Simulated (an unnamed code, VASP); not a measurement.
**HfGe in VASP and in the unnamed code**

POSCAR

```
HfGe
1.0
    3.5008378700      0.0000000000      0.0000000000
    0.0000000000      3.5008378700      0.0000000000
    0.0000000000      0.0000000000      3.5008378700
Hf Ge
1 1
Direct
    0.0000000000      0.0000000000      0.0000000000
    0.5000000000      0.5000000000      0.5000000000
```

Contents of INCAR.step1:

```
PREC = Accurate ; ENCUT = 600
EDIFF = 1E-5 ; ISMEAR = -1
SIGMA = 0.05 ; LREAL = False
LASPH = True ; NELM = 100
ALGO = Normal ; LWAVE = True
LCHARG = False ; GGA = PE
NBANDS = 19
```

File INCAR.step2:

```
PREC = Accurate ; ENCUT = 600
EDIFF = 1E-6 ; ISMEAR = -1
SIGMA = 0.05 ; LREAL = False
LASPH = True ; NELM = 100
ALGO = Normal ; ISIF = 3
LWAVE = False ; LCHARG = False
GGA = PS ; LHFCALC = True
AEXX = 0.25 ; PRECFOCK = Normal
IBRION = 2 ; NSW = 60
EDIFFG = -0.01 ; ISTART = 1
```

The input KPOINTS:

```
regular mesh
0
Gamma
  4 4 4
```

File input:

```
crystal:
  lattice:
    - [3.50083787, 0.0, 0.0]
    - [0.0, 3.50083787, 0.0]
    - [0.0, 0.0, 3.50083787]
  atoms:
    - { symbol: Hf, position: [0.0, 0.0, 0.0] }
    - { symbol: Ge, position: [0.5, 0.5, 0.5] }
hamiltonian:
  xc: { exchange: pbesol, correlation: pbesol, exx: { coeff: 0.25 } }
  pseudopotentials: { kind: paw }
kpoints:
  mp_grid: { grid: [4, 4, 4] }
scf:
  occupations: { method: fermi_dirac, width: 0.05 }
output:
  forces: true
  stress: true
  eigenvalues: true
relax:
  f_tol: 0.01
  max_steps: 40
  cell: { stress_tol: 0.05 }
```

Alike in both runs: task relaxation of cell and atoms; functional PBEsol-based global hybrid with a share of 0.25 of exact exchange; k mesh 4 × 4 × 4; occupations fermi-dirac, width 0.05 eV; no spin polarisation.

|  | VASP | unnamed code |
| --- | --- | --- |
| version | VASP 6.6.1 | unnamed code |
| potentials or method | VASP PAW PBE potentials, release 64 (Hf_pv, Ge_d) | unnamed-code PAW |
| plane-wave cutoff (eV) | 600 | 420 |
| valence electrons in the cell | 24 | 40 |

VASP gave:

- gap on the k mesh at the Fermi level, each at its own relaxed structure (eV): none
- relaxed volume (Å³/atom): 18.19
- relaxed length of the cell vector where the two differ most in proportion (Å): 3.314

**Question.** Estimate the unnamed code's values.

**Answer.** gap on the k mesh at the Fermi level, each at its own relaxed structure (eV): none; relaxed volume (Å³/atom): 18.48; relaxed length of the cell vector where the two differ most in proportion (Å): 3.331.

VASP's potentials were made for PBE, not for PBEsol-based global hybrid. A gap of «none» marks a metal or a gap that the smearing closes. VASP's potentials hold 24 valence electrons a cell and the unnamed code's 40, so a difference there can come from the potentials and not from the codes.

The k mesh is coarse, so the values compare programs but aren't converged. Neither program's run includes spin-orbit coupling. Noted on VASP's run: the volume moved by over 15 %. Noted on the unnamed code's run: the plane-wave basis is chosen anew once the cell has moved, so the energies of steps on either side of that aren't comparable.

How long it took:

- unnamed code: 34 s of wall time on 1 NVIDIA H100 GPU, with 2 threads of an AMD EPYC 7R13 (Zen 3).

Each time is that of a single run on a host shared with other jobs, which can slow it. The unnamed code's time covers its whole relaxation, of 4 steps. The unnamed code was a development build.
